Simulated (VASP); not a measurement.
# Si2W (P6_222) in VASP: a series of runs

Si2W is run at these levels: PBE; tasks: single point.

Everything below comes from runs of VASP 6.6.1. Logs are shortened: lines on timing, memory, paths and dates and some standing lists are left out, and cuts for length are marked.

## Step 1: The cell of the first run

The structure is hexagonal, space group P6_222 (No. 180). Conventional cell: a = 4.691 Å, b = 4.691 Å, c = 6.432 Å, α = 90.00°, β = 90.00°, γ = 120.00°. Si (site symmetry 2) has 5 W at 2.52 to 2.75 Å and 9 Si at 2.58 to 3.28 Å within 3.3 Å. Within 3.3 Å of W (site symmetry 222) lie 10 Si at 2.52 to 2.75 Å and 4 W at 3.18 Å.

## Step 2: Single point, PBE

INCAR reads:

```
SYSTEM = Si2W
PREC = Accurate
ENCUT = 520
EDIFF = 1E-6
ISMEAR = 0
SIGMA = 0.03
LREAL = .False.
LASPH = .True.
NELM = 100
ALGO = Normal
ISIF = 2
LWAVE = .False.
LCHARG = .False.
GGA = PE
NBANDS = 43
```

KPOINTS reads:

```
regular mesh
0
Gamma
  9 9 6
  0 0 0
```

POSCAR reads:

```
Si2W
1.0
    4.6907127290      0.0000000000      0.0000000000
   -2.3453563645      4.0622763851      0.0000000000
    0.0000000000      0.0000000000      6.4323743652
Si W
6 3
Direct
    0.8238313095      0.6476626189      0.5000000000
    0.1761686905      0.8238313095      0.8333333333
    0.6476626189      0.8238313095      0.1666666667
    0.1761686905      0.3523373811      0.5000000000
    0.8238313095      0.1761686905      0.8333333333
    0.3523373811      0.1761686905      0.1666666667
    0.0000000000      0.5000000000      0.1666666667
    0.5000000000      0.5000000000      0.8333333333
    0.5000000000      0.0000000000      0.5000000000
```

Potentials or basis: VASP PAW PBE potentials, release 64 (Si, W_sv).

Command:

```bash
$ cat potpaw_PBE.64/Si/POTCAR potpaw_PBE.64/W_sv/POTCAR > POTCAR
$ mpirun -np 1 vasp_std > vasp.out
```

OUTCAR:

```text
SYSTEM = Si2W
   PREC = Accurate
   ENCUT = 520
   EDIFF = 1E-6
   ISMEAR = 0
   LREAL = .False.
   LASPH = .True.
   NELM = 100
   ISIF = 2
   GGA = PE

 ion  position               nearest neighbor table
   1  0.824  0.648  0.500-   7 2.52   8 2.52   2 2.58   3 2.58   9 2.63   4 2.63   4 2.63   9 2.75
                             9 2.75   4 2.86   6 3.08   5 3.08
   2  0.176  0.824  0.833-   9 2.52   7 2.52   1 2.58   6 2.58   8 2.63   5 2.63   5 2.63   8 2.75
                             8 2.75   5 2.86   4 3.08   3 3.08
   3  0.648  0.824  0.167-   9 2.52   8 2.52   1 2.58   5 2.58   7 2.63   6 2.63   6 2.63   7 2.75
                             7 2.75   6 2.86   4 3.08   2 3.08
   4  0.176  0.352  0.500-   7 2.52   8 2.52   5 2.58   6 2.58   9 2.63   1 2.63   1 2.63   9 2.75
                             9 2.75   1 2.86   3 3.08   2 3.08
   5  0.824  0.176  0.833-   9 2.52   7 2.52   4 2.58   3 2.58   8 2.63   2 2.63   2 2.63   8 2.75
                             8 2.75   2 2.86   1 3.08   6 3.08
   6  0.352  0.176  0.167-   9 2.52   8 2.52   4 2.58   2 2.58   7 2.63   3 2.63   3 2.63   7 2.75
                             7 2.75   3 2.86   1 3.08   5 3.08
   7  0.000  0.500  0.167-   1 2.52   4 2.52   2 2.52   5 2.52   3 2.63   6 2.63   3 2.75   6 2.75
                             3 2.75   6 2.75   9 3.18   9 3.18   8 3.18   8 3.18
   8  0.500  0.500  0.833-   1 2.52   4 2.52   3 2.52   6 2.52   5 2.63   2 2.63   5 2.75   2 2.75
                             2 2.75   5 2.75   9 3.18   9 3.18   7 3.18   7 3.18
   9  0.500  0.000  0.500-   3 2.52   6 2.52   5 2.52   2 2.52   1 2.63   4 2.63   4 2.75   1 2.75
                             1 2.75   4 2.75   7 3.18   8 3.18   8 3.18   7 3.18

  LATTYP: Found a hexagonal cell.
 ALAT       =     4.6907127290
 C/A-ratio  =     1.3713000000

  Lattice vectors:

 A1 = (   4.6907127290,   0.0000000000,   0.0000000000)
 A2 = (  -2.3453563645,   4.0622763851,   0.0000000000)
 A3 = (   0.0000000000,   0.0000000000,   6.4323743652)

Analysis of symmetry for initial positions (statically):
=====================================================================
 Subroutine PRICEL returns:
 Original cell was already a primitive cell.

 Routine SETGRP: Setting up the symmetry group for a
 hexagonal supercell.

 Subroutine GETGRP returns: Found 12 space group operations
 (whereof  4 operations were pure point group operations)
 out of a pool of 24 trial point group operations.

The static configuration has the point symmetry D_2 .
 The point group associated with its full space group is D_6 .

Analysis of symmetry for dynamics (positions and initial velocities):
=====================================================================
 Subroutine PRICEL returns:
 Original cell was already a primitive cell.

 Routine SETGRP: Setting up the symmetry group for a
 hexagonal supercell.

[... 133 lines left out ...]
   EFERMI =   0.00;   METHOD = LEGACY
   ISMEAR =     0;   SIGMA  =   0.03  broadening in eV -4-tet -1-fermi 0-gaus
   EFERMI_NEDOS =   21; number of points for ismear=-14 and -15
   IALGO  =     38    algorithm
   IMIX   =      4    mixing-type and parameters
     AMIX     =   0.40;   BMIX     =  1.00
     AMIX_MAG =   1.60;   BMIX_MAG =  1.00
  volume/ion in A,a.u.               =      13.62        91.90
  Fermi-wavevector in a.u.,A,eV,Ry     =   1.331873  2.516876 24.135194  1.773887
  Thomas-Fermi vector in A             =   2.460851
   LORBIT       =      0    0 simple, 1 ext, 2 COOP (PROOUT), +10 PAW based schemes
   GGA     = PE    functional components
   LHFCALC =     F    Hartree Fock is set to
   AEXX    =    0.0000 exact exchange contribution
   IVDW    =     0    specifies the selected vdW correction
   LEPSILON=     F    determine dielectric tensor
   LRPA    =     F    only Hartree local field effects (RPA)
 non-spin polarized calculation
 Gauss-broadening in eV      SIGMA  =   0.03
  energy-cutoff  :      520.00
  volume of cell :      122.57
 maximum number of plane-waves:      3336
 NGX is ok and might be reduce to    36

 number of electron      65.9999998 magnetization

 Free energy of the ion-electron system (eV)
  ---------------------------------------------------
  ext. energy  EPLUGINS =         0.00000000
  ---------------------------------------------------
  free energy    TOTEN  =       -73.17716075 eV

  energy without entropy =      -73.17716074  energy(sigma->0) =      -73.17716075

 E-fermi :  12.4565     XC(G=0): -12.4655

 val. band max:       12.3572254095   @ k =   0.4444   0.1111   0.5000
 cond. band min:      12.5558494049   @ k =   0.4444  -0.0000   0.0000
 fundamental gap:      0.1986239953
 Fermi energy:        12.4565351587

 k-point     1 :       0.0000    0.0000    0.0000
  band No.  band energies     occupation
      1     -61.9423      2.00000
      2     -61.9290      2.00000
      3     -61.9290      2.00000
      4     -26.3730      2.00000
      5     -26.3442      2.00000
      6     -26.3442      2.00000
[... 1093 lines left out ...]
     42      15.4526      0.00000
     43      15.5007      0.00000

 [... further k-points ...]

------------------------ aborting loop because EDIFF is reached ----------------------------------------

  FORCE on cell =-STRESS in cart. coord.  units (eV):
  Direction    XX          YY          ZZ          XY          YZ          ZX
  --------------------------------------------------------------------------------------
  -------------------------------------------------------------------------------------
  Total       -0.9582848     -0.9582848     10.0218078      0.0000000     -0.0000000      0.0000000
  in kB      -12.5263797    -12.5263797    131.0017317      0.0000000     -0.0000000      0.0000000
  external PRESSURE =      35.3163241 kB  Pullay stress =       0.0000000 kB

 VOLUME and BASIS-vectors are now :
 -----------------------------------------------------------------------------
  energy-cutoff  :      520.00
  volume of cell :      122.57
      direct lattice vectors                 reciprocal lattice vectors
     4.690712729  0.000000000  0.000000000     0.213187219  0.123083698  0.000000000
    -2.345356365  4.062276385  0.000000000     0.000000000  0.246167396  0.000000000
     0.000000000  0.000000000  6.432374365     0.000000000  0.000000000  0.155463588

 POSITION                                       TOTAL-FORCE (eV/Angst)
 -----------------------------------------------------------------------------------
      2.34536      2.63098      3.21619         0.000000      1.488425     -0.000000
     -1.10582      3.34663      5.36031        -1.289014      0.744212     -0.000000
      1.10582      3.34663      1.07206         1.289014      0.744212     -0.000000
     -0.00000      1.43129      3.21619         0.000000     -1.488425     -0.000000
      3.45118      0.71565      5.36031         1.289014     -0.744212     -0.000000
      1.23954      0.71565      1.07206        -1.289014     -0.744212     -0.000000
     -1.17268      2.03114      1.07206        -0.000000     -0.000000     -0.000000
      1.17268      2.03114      5.36031        -0.000000     -0.000000      0.000000
      2.34536      0.00000      3.21619         0.000000     -0.000000      0.000000
 -----------------------------------------------------------------------------------
    total drift:                                0.000000     -0.000000      0.000000

  FREE ENERGIE OF THE ION-ELECTRON SYSTEM (eV)
  ---------------------------------------------------
  free  energy   TOTEN  =       -73.1771607516 eV

  energy  without entropy=      -73.1771607443  energy(sigma->0) =      -73.17716075
```

Run time: 97 s. Hardware: 1 thread of Intel Xeon 6975P-C (Granite Rapids), shared host; peak memory 0.35 GiB.

What came out:

```
Free energy            : -73.1772 eV
Pressure               : 3.5 GPa
Largest force          : 1.488 eV/Å
Band gap on the k mesh : 0.20 eV (least direct gap 0.47 eV)
```

Forces in eV/Å, atoms in the order of the input:
```
Si   0.000  1.488  0.000
Si  -1.289  0.744  0.000
Si   1.289  0.744  0.000
Si   0.000 -1.488  0.000
Si   1.289 -0.744  0.000
Si  -1.289 -0.744  0.000
W    0.000  0.000  0.000
W    0.000  0.000  0.000
W    0.000  0.000  0.000
```

Caveat: the stress differs along the axes, from -1 to 13 GPa; spin-orbit coupling is left out, which moves the levels of the heavy elements; forces of over 1 eV/Å act on the atoms, so gaps and moduli don't describe the material at rest. A k mesh can miss the band edges.

## Step 3: Single point, PBE

INCAR reads:

```
SYSTEM = Si2W
PREC = Accurate ; ENCUT = 520
EDIFF = 1E-6 ; ISMEAR = 0
SIGMA = 0.03 ; LREAL = .False.
LASPH = .True. ; NELM = 100
ALGO = Normal ; ISIF = 2
LWAVE = .False. ; LCHARG = .False.
GGA = PE ; NBANDS = 43
```

KPOINTS is that of step 2.

POSCAR reads:

```
Si2W
1.0
    4.5199185558      0.0000000000      0.0000000000
   -2.2599592779      3.9143642923      0.0000000000
    0.0000000000      0.0000000000      6.9276791704
Si W
6 3
Direct
    0.8050634200      0.6101268399      0.5000000000
    0.1949365800      0.8050634200      0.8333333333
    0.6101268399      0.8050634200      0.1666666667
    0.1949365800      0.3898731601      0.5000000000
    0.8050634200      0.1949365800      0.8333333333
    0.3898731601      0.1949365800      0.1666666667
    0.0000000000      0.5000000000      0.1666666667
    0.5000000000      0.5000000000      0.8333333333
    0.5000000000      0.0000000000      0.5000000000
```

Potentials or basis: VASP PAW PBE potentials, release 64 (Si, W_sv).

Command:

```bash
$ cat potpaw_PBE.64/Si/POTCAR potpaw_PBE.64/W_sv/POTCAR > POTCAR
$ mpirun -np 1 vasp_std > vasp.out
```

OUTCAR:

```text
SYSTEM = Si2W
   PREC = Accurate
   ENCUT = 520
   EDIFF = 1E-6
   ISMEAR = 0
   LREAL = .False.
   LASPH = .True.
   NELM = 100
   ISIF = 2
   GGA = PE

 ion  position               nearest neighbor table
   1  0.805  0.610  0.500-   9 2.39   4 2.42   4 2.42   7 2.61   8 2.61   9 2.73   9 2.73   2 2.77
                             3 2.77   6 2.98   5 2.98   4 3.05
   2  0.195  0.805  0.833-   8 2.39   5 2.42   5 2.42   9 2.61   7 2.61   8 2.73   8 2.73   1 2.77
                             6 2.77   4 2.98   3 2.98   5 3.05
   3  0.610  0.805  0.167-   7 2.39   6 2.42   6 2.42   9 2.61   8 2.61   7 2.73   7 2.73   1 2.77
                             5 2.77   4 2.98   2 2.98   6 3.05
   4  0.195  0.390  0.500-   9 2.39   1 2.42   1 2.42   7 2.61   8 2.61   9 2.73   9 2.73   5 2.77
                             6 2.77   2 2.98   3 2.98   1 3.05
   5  0.805  0.195  0.833-   8 2.39   2 2.42   2 2.42   9 2.61   7 2.61   8 2.73   8 2.73   4 2.77
                             3 2.77   1 2.98   6 2.98   2 3.05
   6  0.390  0.195  0.167-   7 2.39   3 2.42   3 2.42   9 2.61   8 2.61   7 2.73   7 2.73   4 2.77
                             2 2.77   1 2.98   5 2.98   3 3.05
   7  0.000  0.500  0.167-   3 2.39   6 2.39   4 2.61   1 2.61   5 2.61   2 2.61   3 2.73   6 2.73
                             3 2.73   6 2.73   9 3.23   9 3.23   8 3.23   8 3.23
   8  0.500  0.500  0.833-   2 2.39   5 2.39   4 2.61   1 2.61   3 2.61   6 2.61   5 2.73   2 2.73
                             2 2.73   5 2.73   9 3.23   9 3.23   7 3.23   7 3.23
   9  0.500  0.000  0.500-   1 2.39   4 2.39   6 2.61   3 2.61   2 2.61   5 2.61   4 2.73   1 2.73
                             1 2.73   4 2.73   7 3.23   8 3.23   8 3.23   7 3.23

  LATTYP: Found a hexagonal cell.
 ALAT       =     4.5199185558
 C/A-ratio  =     1.5327000000

  Lattice vectors:

 A1 = (   4.5199185558,   0.0000000000,   0.0000000000)
 A2 = (  -2.2599592779,   3.9143642923,   0.0000000000)
 A3 = (   0.0000000000,   0.0000000000,   6.9276791704)

Analysis of symmetry for initial positions (statically):
=====================================================================
 Subroutine PRICEL returns:
 Original cell was already a primitive cell.

 Routine SETGRP: Setting up the symmetry group for a
 hexagonal supercell.

[... 166 lines left out ...]
 Gauss-broadening in eV      SIGMA  =   0.03
  energy-cutoff  :      520.00
  volume of cell :      122.57
 maximum number of plane-waves:      3350
 NGX is ok and might be reduce to    36

 number of electron      65.9999994 magnetization

 Free energy of the ion-electron system (eV)
  ---------------------------------------------------
  ext. energy  EPLUGINS =         0.00000000
  ---------------------------------------------------
  free energy    TOTEN  =       -70.66814303 eV

  energy without entropy =      -70.66811075  energy(sigma->0) =      -70.66812689

 E-fermi :  11.7135     XC(G=0): -12.4337

 val. band max:       11.6755405700   @ k =   0.3333   0.3333   0.0000
 cond. band min:      11.7665787282   @ k =   0.2222   0.1111   0.5000
 fundamental gap:      0.0910381581
 Fermi energy:        11.7134703322

 k-point     1 :       0.0000    0.0000    0.0000
  band No.  band energies     occupation
      1     -61.9867      2.00000
      2     -61.9759      2.00000
      3     -61.9759      2.00000
      4     -26.5239      2.00000
      5     -26.4620      2.00000
      6     -26.4620      2.00000
[... 1093 lines left out ...]
     42      14.8316      0.00000
     43      15.9489      0.00000

 [... further k-points ...]

------------------------ aborting loop because EDIFF is reached ----------------------------------------

  FORCE on cell =-STRESS in cart. coord.  units (eV):
  Direction    XX          YY          ZZ          XY          YZ          ZX
  --------------------------------------------------------------------------------------
  -------------------------------------------------------------------------------------
  Total       12.7678932     12.7678932     -2.7314122      0.0000000      0.0000000      0.0000000
  in kB      166.8976444    166.8976444    -35.7041098      0.0000000      0.0000000      0.0000000
  external PRESSURE =      99.3637263 kB  Pullay stress =       0.0000000 kB

 VOLUME and BASIS-vectors are now :
 -----------------------------------------------------------------------------
  energy-cutoff  :      520.00
  volume of cell :      122.57
      direct lattice vectors                 reciprocal lattice vectors
     4.519918556  0.000000000  0.000000000     0.221242925  0.127734662  0.000000000
    -2.259959278  3.914364292  0.000000000     0.000000000  0.255469324  0.000000000
     0.000000000  0.000000000  6.927679170     0.000000000  0.000000000  0.144348486

 POSITION                                       TOTAL-FORCE (eV/Angst)
 -----------------------------------------------------------------------------------
      2.25996      2.38826      3.46384        -0.000000      3.919062      0.000000
     -0.93831      3.15131      5.77307        -3.394007      1.959531      0.000000
      0.93831      3.15131      1.15461         3.394007      1.959531      0.000000
     -0.00000      1.52611      3.46384         0.000000     -3.919062      0.000000
      3.19827      0.76305      5.77307         3.394007     -1.959531      0.000000
      1.32165      0.76305      1.15461        -3.394007     -1.959531     -0.000000
     -1.12998      1.95718      1.15461        -0.000000     -0.000000     -0.000000
      1.12998      1.95718      5.77307        -0.000000     -0.000000     -0.000000
      2.25996      0.00000      3.46384        -0.000000     -0.000000      0.000000
 -----------------------------------------------------------------------------------
    total drift:                               -0.000000      0.000000     -0.000000

  FREE ENERGIE OF THE ION-ELECTRON SYSTEM (eV)
  ---------------------------------------------------
  free  energy   TOTEN  =       -70.6681430307 eV

  energy  without entropy=      -70.6681107476  energy(sigma->0) =      -70.66812689
```

Run time: 1.9 min. Hardware: 1 thread of Intel Xeon 6975P-C (Granite Rapids), shared host; peak memory 0.36 GiB.

What came out:

| Quantity | Value |
| --- | --- |
| Free energy | -70.6681 eV |
| Pressure | 9.9 GPa |
| Largest force | 3.919 eV/Å |
| Band gap on the k mesh | 0.09 eV (least direct gap 0.69 eV) |

Forces on the atoms (eV/Å):
```
Si   0.000  3.919  0.000
Si  -3.394  1.960  0.000
Si   3.394  1.960  0.000
Si   0.000 -3.919  0.000
Si   3.394 -1.960  0.000
Si  -3.394 -1.960  0.000
W    0.000  0.000  0.000
W    0.000  0.000  0.000
W    0.000  0.000  0.000
```

Caveat: the stress differs along the axes, from -4 to 17 GPa; spin-orbit coupling is left out, which moves the levels of the heavy elements; forces of over 1 eV/Å act on the atoms, so gaps and moduli don't describe the material at rest. A k mesh can miss the band edges.

## Step 4: Single point, PBE

INCAR reads:

```
  PREC = Accurate
  ENCUT = 520
  EDIFF = 1E-7
  ISMEAR = 0
  SIGMA = 0.03
  LREAL = False
  LASPH = True
  NELM = 100
  ALGO = Normal
  ISIF = 2
  LWAVE = False
  LCHARG = True
  GGA = PE
  LELF = True
  LVHAR = True
  NBANDS = 43
```

KPOINTS reads:

```
Automatic mesh
0
Gamma
  9 9 6
```

POSCAR reads:

```
Si2W
1.0
    4.5661651910      0.0000000000      0.0000000000
   -2.2830825955      3.9544150533      0.0000000000
    0.0000000000      0.0000000000      6.7880611730
Si W
6 3
Direct
    0.8425991990      0.6851983979      0.5000000000
    0.1574008010      0.8425991990      0.8333333333
    0.6851983979      0.8425991990      0.1666666667
    0.1574008010      0.3148016021      0.5000000000
    0.8425991990      0.1574008010      0.8333333333
    0.3148016021      0.1574008010      0.1666666667
    0.0000000000      0.5000000000      0.1666666667
    0.5000000000      0.5000000000      0.8333333333
    0.5000000000      0.0000000000      0.5000000000
```

Command:

```bash
$ cat potpaw_PBE.64/Si/POTCAR potpaw_PBE.64/W_sv/POTCAR > POTCAR
$ mpirun -np 1 vasp_std > vasp.out
```

Run time: 2 min. Hardware: 1 thread of Intel Xeon 6975P-C (Granite Rapids), shared host; peak memory 0.35 GiB.

It converged, with:

```yaml
Free_energy: -73.6233 eV
Pressure: 0.2 GPa
Largest_force: 0.975 eV/Å
Band_gap_on_the_k_mesh: 0.07 eV (least direct gap 0.83 eV)
```

Forces in eV/Å, atoms in the order of the input:
```
Si   0.000 -0.975  0.000
Si   0.844 -0.487  0.000
Si  -0.844 -0.487  0.000
Si   0.000  0.975  0.000
Si  -0.844  0.487  0.000
Si   0.844  0.487  0.000
W    0.000  0.000  0.000
W    0.000  0.000  0.000
W    0.000  0.000  0.000
```

Stress tensor (GPa, compression positive):
```
 3.13  0.00  0.00
 0.00  3.13  0.00
 0.00  0.00 -5.66
```

Levels at points of the mesh, in eV from the valence-band top:
```csv
k point,band 30,band 31,band 32,band 33,band 34,band 35,band 36,band 37
"(0.00, 0.00, 0.00)",-3.04,-2.84,-2.04,-0.76,2.03,2.03,2.31,2.35
"(0.00, 0.00, 0.50)",-2.23,-2.23,-0.79,-0.79,1.91,1.91,1.93,2.33
```

Caveat: the stress differs along the axes, from -6 to 3 GPa; spin-orbit coupling is left out, which moves the levels of the heavy elements.

[end of part 1 of 2]
